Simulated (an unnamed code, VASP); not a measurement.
**Si3C2: VASP beside the unnamed code**

```
CELL_PARAMETERS angstrom
2.70402 0.00000 0.00000
-1.35201 2.34175 0.00000
0.00000 0.00000 22.49358
ATOMIC_POSITIONS crystal
Si 0.33333 0.66667 0.25000
Si 0.33333 0.66667 0.65000
Si 0.33333 0.66667 0.85000
Si 0.66667 0.33333 0.15000
Si 0.66667 0.33333 0.35000
Si 0.66667 0.33333 0.75000
C 0.33333 0.66667 0.05000
C 0.33333 0.66667 0.45000
C 0.66667 0.33333 0.55000
C 0.66667 0.33333 0.95000
```

Alike in both runs: task single point; functional PBE; k mesh 6 × 6 × 1; occupations gaussian, width 0.1 eV; collinear spin.

|  | VASP | unnamed code |
| --- | --- | --- |
| version | VASP 6.6.1 | unnamed code |
| potentials or method | VASP PAW PBE potentials, release 64 (Si, C) | scalar-relativistic, plane waves, PAW |
| plane-wave cutoff (eV) | 520 | 420 |
| valence electrons in the cell | 40 | 40 |

|  | VASP | unnamed code | unnamed code less VASP |
| --- | --- | --- | --- |
| gap on the k mesh at the Fermi level (eV) | none | none | - |
| pressure (GPa) | -12.9 | -12.9 | +0.01 |
| traceless stress, the component that is largest in VASP (GPa) | -1.97 | -1.98 | -0.007 |
| rms of the force components (eV/Å) | 0.475 | 0.476 | +0.0011 |
| net moment per atom (μB) | 0.00 | 0.00 | 0.000 |

Atom by atom the forces differ by 0.001 eV/Å (rms over components). A gap of «none» marks a metal or a gap that the smearing closes. The functional is the same, so the differences come from potentials, cutoffs and numerics. The unnamed code's warnings: seeded moment not kept.

The k mesh is coarse, so the values compare programs but aren't converged.

Run times:

|  | VASP | unnamed code |
| --- | --- | --- |
| wall time | not given | 13 s |
| run on | 1 core | 1 thread |
| processor | Intel Xeon 6975P-C (Granite Rapids) | Intel Xeon at 2.7 GHz |
| launch command | `mpirun -np 1 vasp_std > vasp.out` | `dft run input.yaml --threads 1 --pin off --max-ram 2560MiB --backend cpu --events-out ev --progress --plain --runs-dir out` |

Each run was timed once on a host shared with other jobs, which can slow it. A run may also have computed things that aren't shown. The unnamed code was a development build.
